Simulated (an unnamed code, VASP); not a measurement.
# Two plane-wave programs on P

POSCAR

```
P
1.0
    3.2837277200      0.0000000000      0.0000000000
    0.0000000000     34.8570309900      0.0000000000
    0.0000000000      0.0000000000      4.4004804745
P
4
Direct
    0.0000000000      0.9702614300      0.5921507200
    0.0000000000      0.0297385700      0.4078492800
    0.5000000000      0.0297385700      0.0921507200
    0.5000000000      0.9702614300      0.9078492800
```

INCAR.step1

```
SYSTEM = P
PREC = Accurate ; ENCUT = 520
ISMEAR = 0 ; SIGMA = 0.05
LREAL = .FALSE. ; LASPH = .TRUE.
NELM = 60 ; NBANDS = 18
GGA = PE ; ALGO = Normal
EDIFF = 1E-4 ; LWAVE = .TRUE.
LCHARG = .FALSE.
```

INCAR.step2

```
SYSTEM = P
PREC = Accurate ; ENCUT = 520
EDIFF = 1E-6 ; ISMEAR = 0
SIGMA = 0.05 ; LREAL = .FALSE.
LASPH = .TRUE. ; NELM = 60
ALGO = Normal ; ISIF = 2
LWAVE = .FALSE. ; LCHARG = .TRUE.
METAGGA = R2SCAN ; LMIXTAU = .TRUE.
LELF = .TRUE. ; LVHAR = .TRUE.
NBANDS = 18 ; ISTART = 1
```

The input KPOINTS:

```
regular mesh
0
G
  8 1 6
  0 0 0
```

Input for the unnamed code:

```yaml
crystal:
  lattice:
    - [3.28372772, 0.0, 0.0]
    - [0.0, 34.85703099, 0.0]
    - [0.0, 0.0, 4.4004804745]
  atoms:
    - { symbol: P, position: [0.0, 0.97026143, 0.59215072] }
    - { symbol: P, position: [0.0, 0.02973857, 0.40784928] }
    - { symbol: P, position: [0.5, 0.02973857, 0.09215072] }
    - { symbol: P, position: [0.5, 0.97026143, 0.90784928] }
basis:
  ecutwfc: 500
kpoints:
  mp_grid: { grid: [8, 1, 6] }
hamiltonian:
  xc: r2scan
scf:
  occupations: { method: gaussian, width: 0.05 }
output:
  forces: true
  stress: true
  eigenvalues: true
```

Change from the starting cell: strain +0.000 along x and y, -0.050 along z, atoms carried along.

Alike in both runs: task single point; functional r2SCAN; k mesh 8 × 1 × 6; occupations gaussian, width 0.05 eV; no spin polarisation.

|  | VASP | unnamed code |
| --- | --- | --- |
| version | VASP 6.6.1 | unnamed code |
| potentials or method | VASP PAW PBE potentials, release 64 (P) | scalar-relativistic, plane waves, PAW |
| plane-wave cutoff (eV) | 520 | 500 |
| valence electrons in the cell | 20 | 20 |

|  | VASP | unnamed code | unnamed code less VASP |
| --- | --- | --- | --- |
| gap on the k mesh at the Fermi level (eV) | 0.82 | 0.79 | -0.022 |
| least direct gap on the mesh (eV) | 0.82 | 0.80 | -0.020 |
| rms of the force components (eV/Å) | 0.456 | 0.516 | +0.0599 |

VASP's potentials were made for PBE, not for r2SCAN. Atom by atom the forces differ by 0.065 eV/Å (rms over components). With one functional, cell and mesh, what is left measures potentials, basis and numerics.

Time and hardware:

- unnamed code: 65 s of wall time on 1 thread of an Intel Xeon at 2.5 GHz (Skylake/Cascade Lake), started by `dft run input.yaml --threads 1 --pin off --max-ram 2560MiB --backend cpu --events-out ev --progress --plain --runs-dir out`.

Each time is that of a single run on a host shared with other jobs, which can slow it. A run may also have computed things that aren't shown. The unnamed code was a development build.
